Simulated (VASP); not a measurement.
# Lu (P6_3/mmc) in VASP: further runs

Runs on Lu. Level: r2SCAN. Tasks: single point.

Everything below comes from runs of VASP 6.6.1. Logs are shortened: lines on timing, memory, paths and dates and some standing lists are left out, and cuts for length are marked.

### Step 1. The cell of the first run

Symmetry: P6_3/mmc, No. 194, hexagonal system. Conventional cell: a = 3.503 Å, b = 3.503 Å, c = 5.452 Å, α = 90.00°, β = 90.00°, γ = 120.00°. Within 4.5 Å of Lu (site symmetry -6m2) lie 12 Lu at 3.39 to 3.50 Å.

### Step 2. Single point, r2SCAN

Contents of POSCAR:

```
Lu
1.0
    3.5028016555      0.0000000000      0.0000000000
   -1.7514008278      3.0335152181      0.0000000000
    0.0000000000      0.0000000000      5.4516965674
Lu
2
Direct
    0.3333333333      0.6666666667      0.7500000000
    0.6666666667      0.3333333333      0.2500000000
```

Contents of INCAR.step1:

```
SYSTEM = Lu
PREC     = Accurate       ! precision mode
ENCUT    = 520            ! plane-wave cutoff, eV
ISMEAR   = 0              ! smearing method
SIGMA    = 0.05           ! smearing width, eV
LREAL    = .False.        ! projectors in reciprocal space
LASPH    = .True.         ! aspherical terms in the spheres
NELM     = 100            ! most SCF steps
NBANDS   = 32             ! bands
GGA      = PE             ! functional
ALGO     = Normal         ! electronic algorithm
EDIFF    = 1E-4           ! SCF threshold, eV
LWAVE    = .True.         ! write WAVECAR
LCHARG   = .False.        ! write CHGCAR
```

Contents of INCAR.step2:

```
SYSTEM = Lu
PREC     = Accurate       ! precision mode
ENCUT    = 520            ! plane-wave cutoff, eV
EDIFF    = 1E-7           ! SCF threshold, eV
ISMEAR   = 0              ! smearing method
SIGMA    = 0.05           ! smearing width, eV
LREAL    = .False.        ! projectors in reciprocal space
LASPH    = .True.         ! aspherical terms in the spheres
NELM     = 100            ! most SCF steps
ALGO     = Normal         ! electronic algorithm
ISIF     = 2              ! what is computed and relaxed
LWAVE    = .False.        ! write WAVECAR
LCHARG   = .True.         ! write CHGCAR
METAGGA  = R2SCAN         ! meta-GGA
LMIXTAU  = .True.       
LELF     = .True.         ! ELF
LVHAR    = .True.       
NBANDS   = 32             ! bands
ISTART   = 1
```

Contents of KPOINTS:

```
regular mesh
0
Gamma
  14 14 8
  0 0 0
```

Potentials or basis: VASP PAW PBE potentials, release 64 (Lu).

The run is started by

```bash
> cat potpaw_PBE.64/Lu/POTCAR > POTCAR
> cp INCAR.step1 INCAR
> mpirun -np 1 vasp_std > vasp.out
> cp INCAR.step2 INCAR
> mpirun -np 1 vasp_std > vasp.out
```

OUTCAR:

```text
SYSTEM = Lu
   PREC = Accurate
   ENCUT = 520
   EDIFF = 1E-7
   ISMEAR = 0
   LREAL = .False.
   LASPH = .True.
   NELM = 100
   ISIF = 2
   METAGGA = R2SCAN
   ISTART = 1

 ion  position               nearest neighbor table
   1  0.333  0.667  0.750-   2 3.39   2 3.39   2 3.39   2 3.39   2 3.39   2 3.39
   2  0.667  0.333  0.250-   1 3.39   1 3.39   1 3.39   1 3.39   1 3.39   1 3.39

  LATTYP: Found a hexagonal cell.
 ALAT       =     3.5028016555
 C/A-ratio  =     1.5563817491

  Lattice vectors:

 A1 = (   3.5028016555,   0.0000000000,   0.0000000000)
 A2 = (  -1.7514008278,   3.0335152181,   0.0000000000)
 A3 = (   0.0000000000,   0.0000000000,   5.4516965674)

Analysis of symmetry for initial positions (statically):
=====================================================================
 Subroutine PRICEL returns:
 Original cell was already a primitive cell.

 Routine SETGRP: Setting up the symmetry group for a
 hexagonal supercell.

 Subroutine GETGRP returns: Found 24 space group operations
 (whereof 12 operations were pure point group operations)
 out of a pool of 24 trial point group operations.

The static configuration has the point symmetry D_3d.
 The point group associated with its full space group is D_6h.

Analysis of symmetry for dynamics (positions and initial velocities):
=====================================================================
 Subroutine PRICEL returns:
 Original cell was already a primitive cell.

 Routine SETGRP: Setting up the symmetry group for a
 hexagonal supercell.

 Subroutine GETGRP returns: Found 24 space group operations
 (whereof 12 operations were pure point group operations)
 out of a pool of 24 trial point group operations.

The dynamic configuration has the point symmetry D_3d.
 The point group associated with its full space group is D_6h.

 Subroutine INISYM returns: Found 24 space group operations
 (whereof 12 operations are pure point group operations),
 and found     1 'primitive' translations

----------------------------------------------------------------------------------------

                                     Primitive cell

  volume of cell :      57.9286

  direct lattice vectors                    reciprocal lattice vectors
     3.502801655  0.000000000  0.000000000     0.285485762  0.164825282  0.000000000
    -1.751400828  3.033515218  0.000000000     0.000000000  0.329650563  0.000000000
     0.000000000  0.000000000  5.451696567     0.000000000  0.000000000  0.183429138

  length of vectors
     3.502801655  3.502801656  5.451696567     0.329650563  0.329650563  0.183429138

  position of ions in fractional coordinates (direct lattice)
     0.333333333  0.666666667  0.750000000
     0.666666667  0.333333333  0.250000000

  ion indices of the primitive-cell ions
   primitive index   ion index
                 1           1
                 2           2

----------------------------------------------------------------------------------------

 KPOINTS: regular mesh

Automatic generation of k-mesh.
 Grid dimensions read from file:
 generate k-points for:   14   14    8

 Generating k-lattice:

  Cartesian coordinates                     Fractional coordinates (reciprocal lattice)
     0.020391840  0.011773234  0.000000000     0.071428571 -0.000000000  0.000000000
     0.000000000  0.023546469  0.000000000     0.000000000  0.071428571  0.000000000
     0.000000000  0.000000000  0.022928642     0.000000000  0.000000000  0.125000000

  Length of vectors
     0.023546469  0.023546469  0.022928642

  Shift w.r.t. Gamma in fractional coordinates (k-lattice)
     0.000000000  0.000000000  0.000000000

 Subroutine IBZKPT returns following result:
 ===========================================

 Found    120 irreducible k-points:

 Following reciprocal coordinates:
            Coordinates               Weight
  0.000000  0.000000  0.000000      1.000000
  0.071429  0.000000  0.000000      6.000000
  0.142857  0.000000  0.000000      6.000000
  0.214286  0.000000  0.000000      6.000000
  0.285714  0.000000  0.000000      6.000000
  0.357143  0.000000  0.000000      6.000000
[... 16 lines left out ...]
  0.285714  0.285714  0.000000      6.000000
  0.357143  0.285714  0.000000      6.000000
 [... further k-points ...]
   k-points           NKPTS =    120   k-points in BZ     NKDIM =    120   number of bands    NBANDS=     32
   number of dos      NEDOS =    301   number of ions     NIONS =      2
   total plane-waves  NPLWV =  32928
   dimension x,y,z NGX =    28 NGY =   28 NGZ =   42
   dimension x,y,z NGXF=    56 NGYF=   56 NGZF=   84
   ions per type =               2
   NGX,Y,Z   is equivalent  to a cutoff of  13.29, 13.29, 12.81 a.u.
   NGXF,Y,Z  is equivalent  to a cutoff of  26.58, 26.58, 25.62 a.u.
 SYSTEM =  Lu
   PREC   = accura    normal or accurate (medium, high low for compatibility)
   ISTART =      1    job   : 0-new  1-cont  2-samecut
   ICHARG =      0    charge: 1-file 2-atom 10-const
   ISPIN  =      1    spin polarized calculation?
   LNONCOLLINEAR =      F non collinear calculations
   LSORBIT =      F    spin-orbit coupling
   LASPH  =      T    aspherical Exc in radial PAW
   ENCUT  =  520.0 eV  38.22 Ry    6.18 a.u.   6.51  6.51 10.14*2*pi/ulx,y,z
   NELM   =    100;   NELMIN=  2; NELMDL=  0     # of ELM steps
   EDIFF  = 0.1E-06   stopping-criterion for ELM
   LREAL  =      F    real-space projection
   EDIFFG = 0.1E-05   stopping-criterion for IOM
   NSW    =      0    number of steps for IOM
   IBRION =     -1    ionic relax: 0-MD 1-quasi-New 2-CG
   NFREE  =      0    steps in history (QN), initial steepest desc. (CG)
   ISIF   =      2    stress and relaxation
   ISYM   =      2    0-nonsym 1-usesym 2-fastsym
   POTIM  = 0.5000    time-step for ionic-motion
   TEBEG  =    0.0;   TEEND  =   0.0 temperature during run
   PSTRESS=    0.0 pullay stress
   NELECT =      50.0000    total number of electrons
   NUPDOWN=      -1.0000    fix difference up-down
   EMIN   =  10.00;   EMAX   =-10.00  energy-range for DOS
   EFERMI =   0.00;   METHOD = LEGACY
   ISMEAR =     0;   SIGMA  =   0.05  broadening in eV -4-tet -1-fermi 0-gaus
   EFERMI_NEDOS =   21; number of points for ismear=-14 and -15
   IALGO  =     38    algorithm
   IMIX   =      4    mixing-type and parameters
     AMIX     =   0.40;   BMIX     =  1.00
     AMIX_MAG =   1.60;   BMIX_MAG =  1.00
  volume/ion in A,a.u.               =      28.96       195.46
  Fermi-wavevector in a.u.,A,eV,Ry     =   1.558716  2.945546 33.056660  2.429596
  Thomas-Fermi vector in A             =   2.662180
   LORBIT       =      0    0 simple, 1 ext, 2 COOP (PROOUT), +10 PAW based schemes
   METAGGA = R2SCAN    functional components
   LHFCALC =     F    Hartree Fock is set to
   AEXX    =    0.0000 exact exchange contribution
   IVDW    =     0    specifies the selected vdW correction
   LEPSILON=     F    determine dielectric tensor
   LRPA    =     F    only Hartree local field effects (RPA)
 non-spin polarized calculation
 Gauss-broadening in eV      SIGMA  =   0.05
  energy-cutoff  :      520.00
  volume of cell :       57.93
 maximum number of plane-waves:      1604
 NGX is ok and might be reduce to    28

 number of electron      49.9999997 magnetization

 Free energy of the ion-electron system (eV)
  ---------------------------------------------------
  ext. energy  EPLUGINS =         0.00000000
  ---------------------------------------------------
  free energy    TOTEN  =       -76.11751740 eV

  energy without entropy =      -76.11402146  energy(sigma->0) =      -76.11576943

 E-fermi :   2.1824     XC(G=0): -11.6292

 val. band max:        2.1715797560   @ k =   0.2857   0.1429   0.3750
 cond. band min:       2.1859037918   @ k =   0.3571   0.0000   0.1250
 fundamental gap:      0.0143240357
 Fermi energy:         2.1823770364

 k-point     1 :       0.0000    0.0000    0.0000
  band No.  band energies     occupation
      1     -55.6846      2.00000
      2     -55.6445      2.00000
      3     -25.9940      2.00000
      4     -25.5364      2.00000
      5     -25.5363      2.00000
      6     -25.4482      2.00000
[... 24 lines left out ...]
     31       5.9687      0.00000
     32       5.9687      0.00000

 k-point     2 :       0.0714    0.0000    0.0000
  band No.  band energies     occupation
      1     -55.6833      2.00000
      2     -55.6441      2.00000
      3     -25.9854      2.00000
      4     -25.5531      2.00000
      5     -25.5422      2.00000
      6     -25.4661      2.00000
[... 24 lines left out ...]
     31       5.7698      0.00000
     32       5.8306      0.00000

 k-point     3 :       0.1429    0.0000    0.0000
  band No.  band energies     occupation
      1     -55.6796      2.00000
      2     -55.6430      2.00000
      3     -25.9603      2.00000
      4     -25.6003      2.00000
      5     -25.5583      2.00000
      6     -25.5152      2.00000
[... 24 lines left out ...]
     31       5.7808      0.00000
     32       5.8871      0.00000

 k-point     4 :       0.2143    0.0000    0.0000
  band No.  band energies     occupation
      1     -55.6740      2.00000
      2     -55.6416      2.00000
      3     -25.9214      2.00000
      4     -25.6690      2.00000
      5     -25.5841      2.00000
      6     -25.5808      2.00000
[... 24 lines left out ...]
     31       6.2509      0.00000
     32       6.4293      0.00000

 k-point     5 :       0.2857    0.0000    0.0000
  band No.  band energies     occupation
      1     -55.6674      2.00000
      2     -55.6404      2.00000
      3     -25.8728      2.00000
      4     -25.7456      2.00000
      5     -25.6579      2.00000
      6     -25.6048      2.00000
[... 584 lines left out ...]
     31       7.7638      0.00000
     32       8.9925      0.00000

 k-point    22 :       0.3571    0.2143    0.0000
  band No.  band energies     occupation
      1     -55.6500      2.00000
      2     -55.6417      2.00000
      3     -25.8384      2.00000
      4     -25.7497      2.00000
      5     -25.7177      2.00000
      6     -25.7016      2.00000
[... 24 lines left out ...]
     31       8.0879      0.00000
     32       8.8612      0.00000

 k-point    23 :       0.2857    0.2857    0.0000
  band No.  band energies     occupation
      1     -55.6493      2.00000
      2     -55.6420      2.00000
      3     -25.8213      2.00000
      4     -25.7561      2.00000
      5     -25.7106      2.00000
      6     -25.6986      2.00000
[... 24 lines left out ...]
     31       7.8655      0.00000
     32       8.7408      0.00000

 k-point    24 :       0.3571    0.2857    0.0000
  band No.  band energies     occupation
      1     -55.6467      2.00000
      2     -55.6435      2.00000
      3     -25.8235      2.00000
      4     -25.7320      2.00000
      5     -25.7308      2.00000
      6     -25.6799      2.00000
[... 24 lines left out ...]
     31       8.0528      0.00000
     32       8.2558      0.00000

 [... further k-points ...]

------------------------ aborting loop because EDIFF is reached ----------------------------------------

  FORCE on cell =-STRESS in cart. coord.  units (eV):
  Direction    XX          YY          ZZ          XY          YZ          ZX
  --------------------------------------------------------------------------------------
  -------------------------------------------------------------------------------------
  Total        0.1185412      0.1185412      0.1573346     -0.0000000      0.0000000     -0.0000000
  in kB        3.2785841      3.2785841      4.3515242     -0.0000000      0.0000000     -0.0000000
  external PRESSURE =       3.6362308 kB  Pullay stress =       0.0000000 kB

 VOLUME and BASIS-vectors are now :
 -----------------------------------------------------------------------------
  energy-cutoff  :      520.00
  volume of cell :       57.93
      direct lattice vectors                 reciprocal lattice vectors
     3.502801655  0.000000000  0.000000000     0.285485762  0.164825282  0.000000000
    -1.751400828  3.033515218  0.000000000     0.000000000  0.329650563  0.000000000
     0.000000000  0.000000000  5.451696567     0.000000000  0.000000000  0.183429138

 POSITION                                       TOTAL-FORCE (eV/Angst)
 -----------------------------------------------------------------------------------
     -0.00000      2.02234      4.08877        -0.000000      0.000000      0.000000
      1.75140      1.01117      1.36292         0.000000     -0.000000      0.000000
 -----------------------------------------------------------------------------------
    total drift:                                0.000000     -0.000000      0.000000

  FREE ENERGIE OF THE ION-ELECTRON SYSTEM (eV)
  ---------------------------------------------------
  free  energy   TOTEN  =       -76.1175173953 eV

  energy  without entropy=      -76.1140214599  energy(sigma->0) =      -76.11576943
```

Run time: 15 min. Hardware: 1 thread of Intel Xeon Platinum 8259CL at 2.50GHz (Skylake/Cascade Lake), shared host; peak memory 0.32 GiB.

What came out:

* Free energy: -76.1175 eV
* Pressure: 0.4 GPa
* Band gap on the k mesh: zero (bands 25 and 26 overlap by 2.02 eV)

Caveat: the PAW data sets were made with another functional, which shifts forces and pressure a little; spin-orbit coupling is left out, which moves the levels of the heavy elements.

### Step 3. Single point, r2SCAN (28.97 Å³/atom)

Contents of POSCAR:

```
Lu
1.0
    3.5028622111      0.0000000000      0.0000000000
   -1.7514311056      3.0335676607      0.0000000000
    0.0000000000      0.0000000000      5.4517908149
Lu
2
Direct
    0.3333333333      0.6666666667      0.7500000000
    0.6666666667      0.3333333333      0.2500000000
```

Changes to INCAR.step1 since step 2:

```diff
@@ -7,3 +7,3 @@
 LASPH    = .True.         ! aspherical terms in the spheres
-NELM     = 100            ! most SCF steps
+NELM     = 80             ! most SCF steps
 NBANDS   = 32             ! bands
```

Contents of INCAR.step2:

```
SYSTEM = Lu
PREC     = Accurate       ! precision mode
ENCUT    = 520            ! plane-wave cutoff, eV
EDIFF    = 1E-6           ! SCF threshold, eV
ISMEAR   = 0              ! smearing method
SIGMA    = 0.05           ! smearing width, eV
LREAL    = .False.        ! projectors in reciprocal space
LASPH    = .True.         ! aspherical terms in the spheres
NELM     = 80             ! most SCF steps
ALGO     = Normal         ! electronic algorithm
ISIF     = 2              ! what is computed and relaxed
LWAVE    = .False.        ! write WAVECAR
LCHARG   = .False.        ! write CHGCAR
METAGGA  = R2SCAN         ! meta-GGA
LMIXTAU  = .True.       
NBANDS   = 32             ! bands
ISTART   = 1
```

KPOINTS is that of step 2.

Potentials or basis: VASP PAW PBE potentials, release 64 (Lu).

The run is started by

```bash
> cat potpaw_PBE.64/Lu/POTCAR > POTCAR
> cp INCAR.step1 INCAR
> mpirun -np 1 vasp_std > vasp.out
> cp INCAR.step2 INCAR
> mpirun -np 1 vasp_std > vasp.out
```

It took 14 min on 1 thread of Intel Xeon Platinum 8259CL at 2.50GHz (Skylake/Cascade Lake), shared host; peak memory 0.32 GiB.

Results (log left out):

* Free energy: -76.1175 eV
* Pressure: 0.4 GPa
* Band gap on the k mesh: zero (bands 25 and 26 overlap by 2.02 eV)

Stress tensor (GPa, compression positive):
```
0.32 0.00 0.00
0.00 0.32 0.00
0.00 0.00 0.43
```

Levels at points of the mesh, in eV from the Fermi level:
| k point | band 21 | band 22 | band 23 | band 24 | band 25 | band 26 | band 27 | band 28 | band 29 | band 30 |
| --- | --- | --- | --- | --- | --- | --- | --- | --- | --- | --- |
| (0.00, 0.00, 0.00) | -5.05 | -5.03 | -5.02 | -2.41 | 0.58 | 2.44 | 2.44 | 2.95 | 3.25 | 3.25 |
| (0.50, 0.00, 0.00) | -5.05 | -5.03 | -2.39 | -1.44 | -0.85 | -0.44 | 1.75 | 2.09 | 2.64 | 6.57 |
| (0.00, 0.00, 0.50) | -5.03 | -5.03 | -4.54 | -4.54 | 1.37 | 1.37 | 2.34 | 2.34 | 2.34 | 2.34 |
| (0.50, 0.00, 0.50) | -5.05 | -5.05 | -2.13 | -2.13 | 0.09 | 0.09 | 1.46 | 1.46 | 3.65 | 3.65 |

Caveat: the PAW data sets were made with another functional, which shifts forces and pressure a little; spin-orbit coupling is left out, which moves the levels of the heavy elements.

### Step 4. Single point, r2SCAN

POSCAR is that of step 3.

Contents of INCAR.step1:

```
  PREC = Accurate
  ENCUT = 520
  ISMEAR = 0
  SIGMA = 0.05
  LREAL = False
  LASPH = True
  NELM = 60
  NBANDS = 32
  GGA = PE
  ALGO = Normal
  EDIFF = 1E-4
  LWAVE = True
  LCHARG = False
```

Contents of INCAR.step2:

```
  PREC = Accurate
  ENCUT = 520
  EDIFF = 1E-6
  ISMEAR = 0
  SIGMA = 0.05
  LREAL = False
  LASPH = True
  NELM = 60
  ALGO = Normal
  ISIF = 2
  LWAVE = False
  LCHARG = True
  METAGGA = R2SCAN
  LMIXTAU = True
  LELF = True
  LVHAR = True
  NBANDS = 32
  ISTART = 1
```

Contents of KPOINTS:

```
regular mesh
0
Gamma
  14 14 8
```

The run is started by

```bash
> cat potpaw_PBE.64/Lu/POTCAR > POTCAR
> cp INCAR.step1 INCAR
> mpirun -np 1 vasp_std > vasp.out
> cp INCAR.step2 INCAR
> mpirun -np 1 vasp_std > vasp.out
```

It took 14 min on 1 thread of Intel Xeon Platinum 8259CL at 2.50GHz (Skylake/Cascade Lake), shared host; peak memory 0.32 GiB.

Results (log left out):

- Free energy: -76.1175 eV
- Pressure: 0.4 GPa
- Band gap on the k mesh: zero (bands 25 and 26 overlap by 2.02 eV)

Stress tensor (GPa, compression positive):
```
0.32 0.00 0.00
0.00 0.32 0.00
0.00 0.00 0.43
```

Levels at points of the mesh, in eV from the Fermi level:
```tsv
k point	band 22	band 23	band 24	band 25	band 26	band 27	band 28	band 29
(0.00, 0.00, 0.00)	-5.03	-5.02	-2.41	0.58	2.44	2.44	2.95	3.25
(0.50, 0.00, 0.00)	-5.03	-2.39	-1.44	-0.85	-0.44	1.75	2.09	2.64
(0.00, 0.00, 0.50)	-5.03	-4.54	-4.54	1.37	1.37	2.34	2.34	2.34
(0.50, 0.00, 0.50)	-5.05	-2.13	-2.13	0.09	0.09	1.46	1.46	3.65
```

Caveat: the PAW data sets were made with another functional, which shifts forces and pressure a little; spin-orbit coupling is left out, which moves the levels of the heavy elements.
